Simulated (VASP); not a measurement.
# MoS2 (v_ha.a) in VASP: single point with PBEsol+D4

Aim: the single point of MoS2 (v_ha.a) with PBEsol+D4.

All numbers are computed with VASP 6.6.1; they aren't measurements. Logs are shortened: lines on timing, memory, paths and dates and some standing lists are left out, and cuts for length are marked.

**1. The cell of the first run**

The cell holds a slab with vacuum, 3 atoms: a = 3.125 Å, b = 3.125 Å, c = 24.460 Å, α = 90.00°, β = 90.00°, γ = 120.00°.

**2. Single point, PBEsol+D4**

Contents of INCAR:

```
  PREC = Accurate
  ENCUT = 400
  EDIFF = 1E-6
  ISMEAR = 0
  SIGMA = 0.04
  LREAL = False
  LASPH = True
  NELM = 120
  ALGO = Normal
  ISIF = 2
  LWAVE = False
  LCHARG = True
  LDIPOL = True
  IDIPOL = 3
  DIPOL = 0.5 0.5 0.377
  GGA = PS
  IVDW = 13
  LELF = True
  LVHAR = True
  LVACPOTAV = True
  NBANDS = 20
  GGA_COMPAT = False
  NELMDL = -8
```

Contents of KPOINTS:

```
Automatic mesh
0
Gamma
  12 12 1
```

Contents of POSCAR:

```
MoS2
1.0
    3.1251687922      0.0000000000      0.0000000000
   -1.5625843961      2.7064755652      0.0000000000
    0.0000000000      0.0000000000     24.4600000000
S Mo
2 1
Direct
    0.6666666667      0.3333333333      0.3135907387
    0.6666666667      0.3333333333      0.4412108060
    0.3333333333      0.6666666667      0.3773884989
```

Potentials or basis: VASP PAW PBE potentials, release 64 (S, Mo_sv).

Launch:

```bash
> cat potpaw_PBE.64/S/POTCAR potpaw_PBE.64/Mo_sv/POTCAR > POTCAR
> mpirun -np 1 vasp_std > vasp.out
```

OUTCAR:

```text
PREC = Accurate
   ENCUT = 400
   EDIFF = 1E-6
   ISMEAR = 0
   LREAL = False
   LASPH = True
   NELM = 120
   ISIF = 2
   GGA = PS
   IVDW = 13
   NELMDL = -8

 ion  position               nearest neighbor table
   1  0.667  0.333  0.314-   3 2.39   3 2.39   3 2.39
   2  0.667  0.333  0.441-   3 2.39   3 2.39   3 2.39
   3  0.333  0.667  0.377-   1 2.39   1 2.39   1 2.39   2 2.39   2 2.39   2 2.39

  LATTYP: Found a hexagonal cell.
 ALAT       =     3.1251687922
 C/A-ratio  =     7.8267772483

  Lattice vectors:

 A1 = (   3.1251687922,   0.0000000000,   0.0000000000)
 A2 = (  -1.5625843961,   2.7064755652,   0.0000000000)
 A3 = (   0.0000000000,   0.0000000000,  24.4600000000)

Analysis of symmetry for initial positions (statically):
=====================================================================
 Subroutine PRICEL returns:
 Original cell was already a primitive cell.

 Routine SETGRP: Setting up the symmetry group for a
 hexagonal supercell.

 Subroutine GETGRP returns: Found  6 space group operations
 (whereof  6 operations were pure point group operations)
 out of a pool of 24 trial point group operations.

The static configuration has the point symmetry C_3v.

Analysis of symmetry for dynamics (positions and initial velocities):
=====================================================================
 Subroutine PRICEL returns:
 Original cell was already a primitive cell.

 Routine SETGRP: Setting up the symmetry group for a
 hexagonal supercell.

 Subroutine GETGRP returns: Found  6 space group operations
 (whereof  6 operations were pure point group operations)
 out of a pool of 24 trial point group operations.

The dynamic configuration has the point symmetry C_3v.

 Subroutine INISYM returns: Found  6 space group operations
 (whereof  6 operations are pure point group operations),
 and found     1 'primitive' translations

----------------------------------------------------------------------------------------

                                     Primitive cell

  volume of cell :     206.8874

  direct lattice vectors                    reciprocal lattice vectors
     3.125168792  0.000000000  0.000000000     0.319982717  0.184742108  0.000000000
    -1.562584396  2.706475565  0.000000000     0.000000000  0.369484215  0.000000000
     0.000000000  0.000000000 24.460000000     0.000000000  0.000000000  0.040883074

  length of vectors
     3.125168792  3.125168792 24.460000000     0.369484215  0.369484215  0.040883074

  position of ions in fractional coordinates (direct lattice)
     0.666666667  0.333333333  0.313590739
     0.666666667  0.333333333  0.441210806
     0.333333333  0.666666667  0.377388499

  ion indices of the primitive-cell ions
   primitive index   ion index
                 1           1
                 2           2
                 3           3

----------------------------------------------------------------------------------------

 KPOINTS: Automatic mesh

Automatic generation of k-mesh.
 Grid dimensions read from file:
 generate k-points for:   12   12    1

 Generating k-lattice:

  Cartesian coordinates                     Fractional coordinates (reciprocal lattice)
     0.026665226  0.015395176  0.000000000     0.083333333  0.000000000  0.000000000
     0.000000000  0.030790351  0.000000000     0.000000000  0.083333333  0.000000000
     0.000000000  0.000000000  0.040883074     0.000000000  0.000000000  1.000000000

  Length of vectors
     0.030790351  0.030790351  0.040883074

  Shift w.r.t. Gamma in fractional coordinates (k-lattice)
     0.000000000  0.000000000  0.000000000

 Subroutine IBZKPT returns following result:
 ===========================================

 Found     19 irreducible k-points:

 Following reciprocal coordinates:
            Coordinates               Weight
  0.000000  0.000000  0.000000      1.000000
  0.083333  0.000000  0.000000      6.000000
  0.166667  0.000000  0.000000      6.000000
  0.250000  0.000000  0.000000      6.000000
  0.333333  0.000000  0.000000      6.000000
  0.416667  0.000000  0.000000      6.000000
[... 11 lines left out ...]
  0.333333  0.250000  0.000000     12.000000
  0.333333  0.333333  0.000000      2.000000
   k-points           NKPTS =     19   k-points in BZ     NKDIM =     19   number of bands    NBANDS=     20
   number of dos      NEDOS =    301   number of ions     NIONS =      3
   total plane-waves  NPLWV =  64000
   dimension x,y,z NGX =    20 NGY =   20 NGZ =  160
   dimension x,y,z NGXF=    40 NGYF=   40 NGZF=  320
   ions per type =               2   1
   NGX,Y,Z   is equivalent  to a cutoff of  10.64, 10.64, 10.87 a.u.
   NGXF,Y,Z  is equivalent  to a cutoff of  21.28, 21.28, 21.75 a.u.
 SYSTEM =  unknown system
   PREC   = accura    normal or accurate (medium, high low for compatibility)
   ISTART =      0    job   : 0-new  1-cont  2-samecut
   ICHARG =      2    charge: 1-file 2-atom 10-const
   ISPIN  =      1    spin polarized calculation?
   LNONCOLLINEAR =      F non collinear calculations
   LSORBIT =      F    spin-orbit coupling
   LASPH  =      T    aspherical Exc in radial PAW
   ENCUT  =  400.0 eV  29.40 Ry    5.42 a.u.   5.10  5.10 39.89*2*pi/ulx,y,z
   NELM   =    120;   NELMIN=  2; NELMDL= -8     # of ELM steps
   EDIFF  = 0.1E-05   stopping-criterion for ELM
   LREAL  =      F    real-space projection
   EDIFFG = 0.1E-04   stopping-criterion for IOM
   NSW    =      0    number of steps for IOM
   IBRION =     -1    ionic relax: 0-MD 1-quasi-New 2-CG
   NFREE  =      0    steps in history (QN), initial steepest desc. (CG)
   ISIF   =      2    stress and relaxation
   ISYM   =      2    0-nonsym 1-usesym 2-fastsym
   POTIM  = 0.5000    time-step for ionic-motion
   TEBEG  =    0.0;   TEEND  =   0.0 temperature during run
   PSTRESS=    0.0 pullay stress
   NELECT =      26.0000    total number of electrons
   NUPDOWN=      -1.0000    fix difference up-down
   EMIN   =  10.00;   EMAX   =-10.00  energy-range for DOS
   EFERMI =   0.00;   METHOD = LEGACY
   ISMEAR =     0;   SIGMA  =   0.04  broadening in eV -4-tet -1-fermi 0-gaus
   EFERMI_NEDOS =   21; number of points for ismear=-14 and -15
   IALGO  =     38    algorithm
   IMIX   =      4    mixing-type and parameters
     AMIX     =   0.40;   BMIX     =  1.00
     AMIX_MAG =   1.60;   BMIX_MAG =  1.00
  volume/ion in A,a.u.               =      68.96       465.38
  Fermi-wavevector in a.u.,A,eV,Ry     =   0.820014  1.549602  9.148870  0.672423
  Thomas-Fermi vector in A             =   1.930921
   LORBIT       =      0    0 simple, 1 ext, 2 COOP (PROOUT), +10 PAW based schemes
   GGA     = PS    functional components
   LHFCALC =     F    Hartree Fock is set to
   AEXX    =    0.0000 exact exchange contribution
   IVDW    =    13    specifies the selected vdW correction
   LEPSILON=     F    determine dielectric tensor
   LRPA    =     F    only Hartree local field effects (RPA)
 non-spin polarized calculation
 Gauss-broadening in eV      SIGMA  =   0.04
  energy-cutoff  :      400.00
  volume of cell :      206.89
 maximum number of plane-waves:      3789
   NGX = 11   NGY = 11   NGZ = 79

 dipolmoment           0.000000      0.000000      0.000001 electrons x Angstroem

 number of electron      26.0000003 magnetization

 dipolmoment           0.000000      0.000000     -0.000022 electrons x Angstroem

 Free energy of the ion-electron system (eV)
  ---------------------------------------------------
  ext. energy  EPLUGINS =         0.00000000
  ---------------------------------------------------
  free energy    TOTEN  =       -23.42031772 eV

  energy without entropy =      -23.42031772  energy(sigma->0) =      -23.42031772

 E-fermi :  -2.3109     XC(G=0):  -3.1966

 val. band max:       -2.6437121735   @ k =   0.3333   0.3333   0.0000
 cond. band min:      -0.7769681350   @ k =   0.3333   0.3333   0.0000
 fundamental gap:      1.8667440385
 Fermi energy:        -2.3108561871

 k-point     1 :       0.0000    0.0000    0.0000
  band No.  band energies     occupation
      1     -63.3256      2.00000
      2     -37.5532      2.00000
      3     -37.2685      2.00000
      4     -37.2685      2.00000
      5     -16.9225      2.00000
      6     -15.5589      2.00000
[... 12 lines left out ...]
     19       2.9909      0.00000
     20       3.4544      0.00000

 k-point     2 :       0.0833    0.0000    0.0000
  band No.  band energies     occupation
      1     -63.3224      2.00000
      2     -37.5470      2.00000
      3     -37.2997      2.00000
      4     -37.2755      2.00000
      5     -16.8103      2.00000
      6     -15.5127      2.00000
[... 12 lines left out ...]
     19       3.1321      0.00000
     20       3.6197      0.00000

 k-point     3 :       0.1667    0.0000    0.0000
  band No.  band energies     occupation
      1     -63.3135      2.00000
      2     -37.5300      2.00000
      3     -37.3850      2.00000
      4     -37.2948      2.00000
      5     -16.4909      2.00000
      6     -15.3814      2.00000
[... 12 lines left out ...]
     19       3.5450      0.00000
     20       4.0486      0.00000

 k-point     4 :       0.2500    0.0000    0.0000
  band No.  band energies     occupation
      1     -63.3014      2.00000
      2     -37.5067      2.00000
      3     -37.4999      2.00000
      4     -37.3211      2.00000
      5     -16.0157      2.00000
      6     -15.1877      2.00000
[... 314 lines left out ...]
 k-point    18 :       0.3333    0.2500    0.0000
  band No.  band energies     occupation
      1     -63.2726      2.00000
      2     -37.6454      2.00000
      3     -37.5061      2.00000
      4     -37.4512      2.00000
      5     -14.6227      2.00000
      6     -14.5930      2.00000
[... 12 lines left out ...]
     19       5.6732      0.00000
     20       6.7473      0.00000

 k-point    19 :       0.3333    0.3333    0.0000
  band No.  band energies     occupation
      1     -63.2709      2.00000
      2     -37.6112      2.00000
      3     -37.5595      2.00000
      4     -37.4480      2.00000
      5     -14.5456      2.00000
      6     -14.5327      2.00000
[... 12 lines left out ...]
     19       4.9853      0.00000
     20       7.0388      0.00000

------------------------ aborting loop because EDIFF is reached ----------------------------------------

  DFT-D4 for vdW energy calculation

  Edisp (eV):   -0.51456

  FORCE on cell =-STRESS in cart. coord.  units (eV):
  Direction    XX          YY          ZZ          XY          YZ          ZX
  --------------------------------------------------------------------------------------
  -------------------------------------------------------------------------------------
  Total      -0.07811    -0.07811    -0.07306    -0.00000    -0.00000     0.00000
  in kB      -0.60487    -0.60487    -0.56576    -0.00000    -0.00000     0.00000
  external pressure =       -0.59 kB  Pullay stress =        0.00 kB

 VOLUME and BASIS-vectors are now :
 -----------------------------------------------------------------------------
  energy-cutoff  :      400.00
  volume of cell :      206.89
      direct lattice vectors                 reciprocal lattice vectors
     3.125168792  0.000000000  0.000000000     0.319982717  0.184742108  0.000000000
    -1.562584396  2.706475565  0.000000000     0.000000000  0.369484215  0.000000000
     0.000000000  0.000000000 24.460000000     0.000000000  0.000000000  0.040883074

 POSITION                                       TOTAL-FORCE (eV/Angst)
 -----------------------------------------------------------------------------------
      1.56258      0.90216      7.67043        -0.000000      0.000000     -0.015346
      1.56258      0.90216     10.79202         0.000000     -0.000000      0.005229
     -0.00000      1.80432      9.23092         0.000000      0.000000      0.010117
 -----------------------------------------------------------------------------------
    total drift:                                0.000001     -0.000001     -0.000333

  FREE ENERGIE OF THE ION-ELECTRON SYSTEM (eV)
  ---------------------------------------------------
  free  energy   TOTEN  =       -23.9348745595 eV

  energy  without entropy=      -23.9348745595  energy(sigma->0) =      -23.93487456

 vacuum level on the upper side and lower side of the slab         3.277         3.278
```

Wall time 63 s (1 thread of Intel Xeon Platinum 8375C at 2.90GHz (Ice Lake), shared host); peak memory 0.25 GiB.

Results:

- Free energy: -23.9349 eV
- Largest force: 0.015 eV/Å
- Band gap on the k mesh: 1.87 eV, direct
- Dispersion energy per atom: -0.172 eV

Forces on the atoms (eV/Å):
```
S    0.000  0.000 -0.015
S    0.000  0.000  0.005
Mo   0.000  0.000  0.010
```

Levels at points of the mesh, in eV from the valence-band top:
| k point | band 9 | band 10 | band 11 | band 12 | band 13 | band 14 | band 15 | band 16 | band 17 | band 18 |
| --- | --- | --- | --- | --- | --- | --- | --- | --- | --- | --- |
| (0.00, 0.00, 0.00) | -2.61 | -1.91 | -1.44 | -1.44 | -0.13 | 2.94 | 2.94 | 3.21 | 3.21 | 5.50 |
| (0.50, 0.00, 0.00) | -4.21 | -3.21 | -1.98 | -0.85 | -0.67 | 2.47 | 2.96 | 3.98 | 4.52 | 6.24 |

Caveat: the PAW data sets were made with another functional, which shifts forces and pressure a little.
